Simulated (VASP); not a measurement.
# SiC (Cmc2_1) in VASP: single point with PBE

Aim: the single point of SiC with PBE.

Program: VASP 6.6.1. These are calculated values, not measurements. Logs are shortened: lines on timing, memory, paths and dates and some standing lists are left out, and cuts for length are marked.

## (1) The cell of the first run

The structure is orthorhombic, space group Cmc2_1 (No. 36). Conventional cell: a = 3.249 Å, b = 5.359 Å, c = 10.129 Å, α = 90.00°, β = 90.00°, γ = 90.00°. Within 2.5 Å of Si (site symmetry m) lie 4 C at 1.90 to 1.96 Å. Si (site symmetry m) has 4 C at 1.89 to 1.96 Å within 2.5 Å. C (site symmetry m) has 4 Si at 1.89 to 1.96 Å within 2.5 Å. C (site symmetry m) has 4 Si at 1.90 to 1.96 Å within 2.5 Å.

## (2) Single point, PBE (normal strain along x +0.0500, normal strain along z +0.0000)

Input file INCAR:

```
PREC = Accurate ; ENCUT = 600
EDIFF = 1E-6 ; ISMEAR = 0
SIGMA = 0.05 ; LREAL = False
LASPH = True ; NELM = 120
ALGO = Normal ; ISIF = 2
LWAVE = False ; LCHARG = False
GGA = PE ; NBANDS = 26
GGA_COMPAT = False
```

Input file KPOINTS:

```
Automatic mesh
0
Gamma
  12 12 4
```

Input file POSCAR:

```
SiC
1.0
    3.2487685143      0.0000000000      0.0000000000
   -1.6243842571      2.6795391090      0.0000000000
    0.0000000000      0.0000000000     10.1291708101
Si C
4 4
Direct
    0.6666666667      0.3333333333      0.9378436843
    0.3333333333      0.6666666667      0.4378436843
    0.0000000000      0.0000000000      0.6878989045
    0.0000000000      0.0000000000      0.1878989045
    0.6666666667      0.3333333333      0.7498087506
    0.3333333333      0.6666666667      0.2498087506
    0.0000000000      0.0000000000      0.5004476606
    0.0000000000      0.0000000000      0.0004476606
```

Potentials or basis: VASP PAW PBE potentials, release 64 (Si, C).

Run with:

```console
$ cat potpaw_PBE.64/Si/POTCAR potpaw_PBE.64/C/POTCAR > POTCAR
$ mpirun -np 1 vasp_std > vasp.out
```

OUTCAR:

```text
PREC = Accurate
   ENCUT = 600
   EDIFF = 1E-6
   ISMEAR = 0
   LREAL = False
   LASPH = True
   NELM = 120
   ISIF = 2
   GGA = PE

 ion  position               nearest neighbor table
   1  0.667  0.333  0.938-   8 1.90   5 1.90   8 1.96   8 1.96   3 3.10   4 3.10   3 3.14   3 3.14
                             4 3.14   4 3.14
   2  0.333  0.667  0.438-   7 1.90   6 1.90   7 1.96   7 1.96   4 3.10   3 3.10   4 3.14   4 3.14
                             3 3.14   3 3.14
   3  0.000  0.000  0.688-   5 1.89   7 1.90   5 1.96   5 1.96   1 3.10   2 3.10   1 3.14   1 3.14
                             2 3.14   2 3.14
   4  0.000  0.000  0.188-   6 1.89   8 1.90   6 1.96   6 1.96   2 3.10   1 3.10   2 3.14   2 3.14
                             1 3.14   1 3.14
   5  0.667  0.333  0.750-   3 1.89   1 1.90   3 1.96   3 1.96
   6  0.333  0.667  0.250-   4 1.89   2 1.90   4 1.96   4 1.96
   7  0.000  0.000  0.500-   2 1.90   3 1.90   2 1.96   2 1.96
   8  0.000  0.000  0.000-   1 1.90   4 1.90   1 1.96   1 1.96

  Warning from LATTYP: Monoclinic adjustment (A1->A3, A2->A1, A3->A2)!
  LATTYP: Found a base centered orthorhombic cell.
 ALAT       =     3.2487685143
 B/A-ratio  =     1.6495721977
 C/A-ratio  =     3.1178493529

  Lattice vectors:

 A1 = (   1.6243842571,  -2.6795391090,   0.0000000000)
 A2 = (   1.6243842572,   2.6795391090,   0.0000000000)
 A3 = (   0.0000000000,   0.0000000000,  10.1291708101)

Analysis of symmetry for initial positions (statically):
=====================================================================
 Subroutine PRICEL returns:
 Original cell was already a primitive cell.

 Routine SETGRP: Setting up the symmetry group for a
 base centered orthorhombic supercell.

 Subroutine GETGRP returns: Found  4 space group operations
 (whereof  2 operations were pure point group operations)
 out of a pool of  8 trial point group operations.

The static configuration has the point symmetry C_1h.
 The point group associated with its full space group is C_2v.

Analysis of symmetry for dynamics (positions and initial velocities):
=====================================================================
 Subroutine PRICEL returns:
 Original cell was already a primitive cell.

 Routine SETGRP: Setting up the symmetry group for a
 base centered orthorhombic supercell.

 Subroutine GETGRP returns: Found  4 space group operations
 (whereof  2 operations were pure point group operations)
 out of a pool of  8 trial point group operations.

The dynamic configuration has the point symmetry C_1h.
 The point group associated with its full space group is C_2v.

 Subroutine INISYM returns: Found  4 space group operations
 (whereof  2 operations are pure point group operations),
 and found     1 'primitive' translations

----------------------------------------------------------------------------------------

                                     Primitive cell

  volume of cell :      88.1765

  direct lattice vectors                    reciprocal lattice vectors
     3.248768514  0.000000000  0.000000000     0.307808942  0.186599254  0.000000000
    -1.624384257  2.679539109  0.000000000     0.000000000  0.373198509  0.000000000
     0.000000000  0.000000000 10.129170810     0.000000000  0.000000000  0.098724764

  length of vectors
     3.248768514  3.133457204 10.129170810     0.359952256  0.373198509  0.098724764

  position of ions in fractional coordinates (direct lattice)
     0.666666667  0.333333333  0.937843684
     0.333333333  0.666666667  0.437843684
     0.000000000  0.000000000  0.687898905
     0.000000000  0.000000000  0.187898905
     0.666666667  0.333333333  0.749808751
     0.333333333  0.666666667  0.249808751
     0.000000000  0.000000000  0.500447661
     0.000000000  0.000000000  0.000447661

  ion indices of the primitive-cell ions
   primitive index   ion index
                 1           1
                 2           2
                 3           3
                 4           4
                 5           5
                 6           6
                 7           7
                 8           8

----------------------------------------------------------------------------------------

 KPOINTS: Automatic mesh

Automatic generation of k-mesh.
 Grid dimensions read from file:
 generate k-points for:   12   12    4

 Generating k-lattice:

  Cartesian coordinates                     Fractional coordinates (reciprocal lattice)
     0.025650745  0.015549938  0.000000000     0.083333333  0.000000000  0.000000000
     0.000000000  0.031099876  0.000000000     0.000000000  0.083333333  0.000000000
     0.000000000  0.000000000  0.024681191     0.000000000  0.000000000  0.250000000

  Length of vectors
     0.029996021  0.031099876  0.024681191

  Shift w.r.t. Gamma in fractional coordinates (k-lattice)
     0.000000000  0.000000000  0.000000000

 Subroutine IBZKPT returns following result:
 ===========================================

 Found    129 irreducible k-points:

 Following reciprocal coordinates:
            Coordinates               Weight
  0.000000  0.000000  0.000000      1.000000
  0.083333  0.000000  0.000000      4.000000
  0.166667  0.000000  0.000000      4.000000
  0.250000 -0.000000  0.000000      4.000000
  0.333333  0.000000  0.000000      4.000000
  0.416667  0.000000  0.000000      4.000000
[... 16 lines left out ...]
  0.333333  0.166667  0.000000      4.000000
  0.416667  0.166667  0.000000      4.000000
 [... further k-points ...]
   k-points           NKPTS =    129   k-points in BZ     NKDIM =    129   number of bands    NBANDS=     26
   number of dos      NEDOS =    301   number of ions     NIONS =      8
   total plane-waves  NPLWV =  65856
   dimension x,y,z NGX =    28 NGY =   28 NGZ =   84
   dimension x,y,z NGXF=    56 NGYF=   56 NGZF=  168
   ions per type =               4   4
   NGX,Y,Z   is equivalent  to a cutoff of  14.33, 14.86, 13.79 a.u.
   NGXF,Y,Z  is equivalent  to a cutoff of  28.66, 29.71, 27.57 a.u.
 SYSTEM =  unknown system
   PREC   = accura    normal or accurate (medium, high low for compatibility)
   ISTART =      0    job   : 0-new  1-cont  2-samecut
   ICHARG =      2    charge: 1-file 2-atom 10-const
   ISPIN  =      1    spin polarized calculation?
   LNONCOLLINEAR =      F non collinear calculations
   LSORBIT =      F    spin-orbit coupling
   LASPH  =      T    aspherical Exc in radial PAW
   ENCUT  =  600.0 eV  44.10 Ry    6.64 a.u.   6.49  6.26 20.23*2*pi/ulx,y,z
   NELM   =    120;   NELMIN=  2; NELMDL= -5     # of ELM steps
   EDIFF  = 0.1E-05   stopping-criterion for ELM
   LREAL  =      F    real-space projection
   EDIFFG = 0.1E-04   stopping-criterion for IOM
   NSW    =      0    number of steps for IOM
   IBRION =     -1    ionic relax: 0-MD 1-quasi-New 2-CG
   NFREE  =      0    steps in history (QN), initial steepest desc. (CG)
   ISIF   =      2    stress and relaxation
   ISYM   =      2    0-nonsym 1-usesym 2-fastsym
   POTIM  = 0.5000    time-step for ionic-motion
   TEBEG  =    0.0;   TEEND  =   0.0 temperature during run
   PSTRESS=    0.0 pullay stress
   NELECT =      32.0000    total number of electrons
   NUPDOWN=      -1.0000    fix difference up-down
   EMIN   =  10.00;   EMAX   =-10.00  energy-range for DOS
   EFERMI =   0.00;   METHOD = LEGACY
   ISMEAR =     0;   SIGMA  =   0.05  broadening in eV -4-tet -1-fermi 0-gaus
   EFERMI_NEDOS =   21; number of points for ismear=-14 and -15
   IALGO  =     38    algorithm
   IMIX   =      4    mixing-type and parameters
     AMIX     =   0.40;   BMIX     =  1.00
     AMIX_MAG =   1.60;   BMIX_MAG =  1.00
  volume/ion in A,a.u.               =      11.02        74.38
  Fermi-wavevector in a.u.,A,eV,Ry     =   1.167725  2.206680 18.552654  1.363582
  Thomas-Fermi vector in A             =   2.304221
   LORBIT       =      0    0 simple, 1 ext, 2 COOP (PROOUT), +10 PAW based schemes
   GGA     = PE    functional components
   LHFCALC =     F    Hartree Fock is set to
   AEXX    =    0.0000 exact exchange contribution
   IVDW    =     0    specifies the selected vdW correction
   LEPSILON=     F    determine dielectric tensor
   LRPA    =     F    only Hartree local field effects (RPA)
 non-spin polarized calculation
 Gauss-broadening in eV      SIGMA  =   0.05
  energy-cutoff  :      600.00
  volume of cell :       88.18
 maximum number of plane-waves:      2974
 NGX is ok and might be reduce to    28

 number of electron      32.0000000 magnetization

 Free energy of the ion-electron system (eV)
  ---------------------------------------------------
  ext. energy  EPLUGINS =         0.00000000
  ---------------------------------------------------
  free energy    TOTEN  =       -59.94554120 eV

  energy without entropy =      -59.94554120  energy(sigma->0) =      -59.94554120

 E-fermi :   7.7816     XC(G=0): -11.0780

 val. band max:        7.5632709968   @ k =   0.0000   0.0000   0.0000
 cond. band min:       9.2177776690   @ k =   0.0000   0.5000   0.0000
 fundamental gap:      1.6545066722
 Fermi energy:         7.7815596335

 k-point     1 :       0.0000    0.0000    0.0000
  band No.  band energies     occupation
      1      -7.5174      2.00000
      2      -6.3582      2.00000
      3      -6.3152      2.00000
      4      -3.9943      2.00000
      5      -0.7596      2.00000
      6       3.3649      2.00000
[... 18 lines left out ...]
     25      14.7030      0.00000
     26      14.7778      0.00000

 k-point     2 :       0.0833    0.0000    0.0000
  band No.  band energies     occupation
      1      -7.4080      2.00000
      2      -6.2530      2.00000
      3      -6.2093      2.00000
      4      -3.9042      2.00000
      5      -0.6637      2.00000
      6       3.3734      2.00000
[... 18 lines left out ...]
     25      14.6925      0.00000
[... 608 lines left out ...]
     25      15.5058      0.00000
     26      16.0145      0.00000

 k-point    24 :       0.4167    0.1667    0.0000
  band No.  band energies     occupation
      1      -4.2084      2.00000
      2      -3.6918      2.00000
      3      -3.4732      2.00000
      4      -2.8280      2.00000
      5      -0.5129      2.00000
      6      -0.2696      2.00000
[... 18 lines left out ...]
     25      15.5453      0.00000
     26      16.0260      0.00000

 [... further k-points ...]

------------------------ aborting loop because EDIFF is reached ----------------------------------------

  FORCE on cell =-STRESS in cart. coord.  units (eV):
  Direction    XX          YY          ZZ          XY          YZ          ZX
  --------------------------------------------------------------------------------------
  -------------------------------------------------------------------------------------
  Total      -12.2995455     -1.9497418     -0.8923618     -0.0000000      0.0000000      0.0000000
  in kB     -223.4842309    -35.4270437    -16.2143217     -0.0000000      0.0000000      0.0000000
  external PRESSURE =     -91.7085321 kB  Pullay stress =       0.0000000 kB

 VOLUME and BASIS-vectors are now :
 -----------------------------------------------------------------------------
  energy-cutoff  :      600.00
  volume of cell :       88.18
      direct lattice vectors                 reciprocal lattice vectors
     3.248768514  0.000000000  0.000000000     0.307808942  0.186599254  0.000000000
    -1.624384257  2.679539109  0.000000000     0.000000000  0.373198509  0.000000000
     0.000000000  0.000000000 10.129170810     0.000000000  0.000000000  0.098724764

 POSITION                                       TOTAL-FORCE (eV/Angst)
 -----------------------------------------------------------------------------------
      1.62438      0.89318      9.49958        -0.000000     -0.244796      0.151795
     -0.00000      1.78636      4.43499         0.000000      0.244796      0.151795
      0.00000      0.00000      6.96785         0.000000      0.225714      0.155808
      0.00000      0.00000      1.90326        -0.000000     -0.225714      0.155808
      1.62438      0.89318      7.59494        -0.000000     -0.357453     -0.170294
     -0.00000      1.78636      2.53036         0.000000      0.357453     -0.170294
      0.00000      0.00000      5.06912        -0.000000     -0.220590     -0.137310
      0.00000      0.00000      0.00453         0.000000      0.220590     -0.137310
 -----------------------------------------------------------------------------------
    total drift:                                0.000000      0.000000     -0.000356

  FREE ENERGIE OF THE ION-ELECTRON SYSTEM (eV)
  ---------------------------------------------------
  free  energy   TOTEN  =       -59.9455412033 eV

  energy  without entropy=      -59.9455412033  energy(sigma->0) =      -59.94554120
```

Run time: 7.6 min. Hardware: 1 thread of Oxide Virtual Turin-like, shared host; peak memory 0.39 GiB.

What came out:

- Free energy: -59.9455 eV
- Pressure: -9.2 GPa
- Largest force: 0.396 eV/Å
- Band gap on the k mesh: 1.65 eV (least direct gap 3.10 eV)

Forces in eV/Å, atoms in the order of the input:
```
Si   0.000 -0.245  0.152
Si   0.000  0.245  0.152
Si   0.000  0.226  0.156
Si   0.000 -0.226  0.156
C    0.000 -0.357 -0.170
C    0.000  0.357 -0.170
C    0.000 -0.221 -0.137
C    0.000  0.221 -0.137
```

Caveat: the cell differs from its parent crystal (normal strain along x +0.0500, normal strain along z +0.0000); the stress differs along the axes, from -22 to -2 GPa. A k mesh can miss the band edges.
